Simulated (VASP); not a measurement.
KScS2, 16 atoms in the cell. The typed cell holds 16 atoms: a = 8.071 Å, b = 8.071 Å, c = 5.465 Å, α = 90.00°, β = 90.00°, γ = 90.00°. 

```yaml
Program: VASP 6.6.1
Task: single point
Functional: PBE
Potentials_or_basis: VASP PAW PBE potentials, release 64 (K_sv, S, Sc_sv)
Cutoff: 520 eV
k_mesh: 2 × 2 × 2
Occupations: fermi-dirac, width 0.02 eV
Spin: no spin polarisation
Dipole_correction: no
Further_INCAR_settings: LREAL = Auto; ALGO = Normal; EDIFF = 1e-06; NBANDS = 78
```

Potentials or basis: VASP PAW PBE potentials, release 64 (K_sv, S, Sc_sv).

Run with:

```console
$ cat potpaw_PBE.64/K_sv/POTCAR potpaw_PBE.64/S/POTCAR potpaw_PBE.64/Sc_sv/POTCAR > POTCAR
$ mpirun -np 1 vasp_std > vasp.out
```

Hardware: 1 thread of Intel(R) Xeon(R) 6975P-C (Granite Rapids) (shared host).

How long does it take, and how much memory?

Run time: 3.9 min on 1 thread of Intel(R) Xeon(R) 6975P-C (Granite Rapids), with other jobs on the host, peak memory 0.44 GiB. Counts: scf iterations 18, k points 8.
